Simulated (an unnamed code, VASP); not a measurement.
One calculation of As, two programs

File INCAR:

```
SYSTEM = As
PREC = Accurate
ENCUT = 510
EDIFF = 1E-6
ISMEAR = 0
SIGMA = 0.15
LREAL = .FALSE.
LASPH = .TRUE.
NELM = 120
ALGO = Normal
ISIF = 2
LWAVE = .FALSE.
LCHARG = .FALSE.
GGA = PS
NBANDS = 22
GGA_COMPAT = .FALSE.
```

Contents of KPOINTS:

```
regular mesh
0
G
  18 18 18
  0 0 0
```

The input POSCAR:

```
As
1.0
    1.9079456994      1.1015529631      3.4857700000
   -1.9079456994      1.1015529631      3.4857700000
    0.0000000000     -2.2031059263      3.4857700000
As
2
Direct
    0.2275400000      0.2275400000      0.2275400000
    0.7724600000      0.7724600000      0.7724600000
```

Input for the unnamed code:

```yaml
crystal:
  lattice:
    - [1.9079456994, 1.1015529631, 3.48577]
    - [-1.9079456994, 1.1015529631, 3.48577]
    - [0.0, -2.2031059263, 3.48577]
  atoms:
    - { symbol: As, position: [0.22754, 0.22754, 0.22754] }
    - { symbol: As, position: [0.77246, 0.77246, 0.77246] }
basis:
  ecutwfc: 420
kpoints:
  mp_grid: { grid: [18, 18, 18] }
hamiltonian:
  xc: pbesol
scf:
  occupations: { method: gaussian, width: 0.15 }
output:
  forces: true
  stress: true
  eigenvalues: true
```

Change from the starting cell: strain +0.015 along x and y, +0.000 along z, atoms carried along.

Alike in both runs: task single point; functional PBEsol; k mesh 18 × 18 × 18; occupations gaussian, width 0.15 eV; no spin polarisation.

|  | VASP | unnamed code |
| --- | --- | --- |
| version | VASP 6.6.1 | unnamed code |
| potentials or method | VASP PAW PBE potentials, release 64 (As_d) | scalar-relativistic, plane waves, PAW |
| plane-wave cutoff (eV) | 510 | 420 |
| valence electrons in the cell | 30 | 30 |

The unnamed code gave:

```
gap on the k mesh at the Fermi level (eV)                     : none
pressure (GPa)                                                : -2.3
traceless stress, the component that is largest in VASP (GPa) : 0.38
rms of the force components (eV/Å)                            : 0.010
```

Q: Which values does VASP return?

A: gap on the k mesh at the Fermi level (eV): none; pressure (GPa): -2.0; traceless stress, the component that is largest in VASP (GPa): 0.36; rms of the force components (eV/Å): 0.014.

VASP's potentials were made for PBE, not for PBEsol. Atom by atom the forces differ by 0.004 eV/Å (rms over components). A gap of «none» marks a metal or a gap that the smearing closes.

Run times:

|  | unnamed code | VASP |
| --- | --- | --- |
| wall time | 21 s | not given |
| run on | 1 thread | 1 core |
| processor | Arm Neoverse V2 | Intel Xeon Platinum 8259CL (Skylake/Cascade Lake) |
| launch command | `dft run input.yaml --threads 1 --pin off --max-ram 2560MiB --backend cpu --events-out ev --progress --plain --runs-dir out` | `mpirun -np 1 vasp_std > vasp.out` |

Each time is that of a single run on a host shared with other jobs, which can slow it. A run may also have computed things that aren't shown. The unnamed code was a development build.
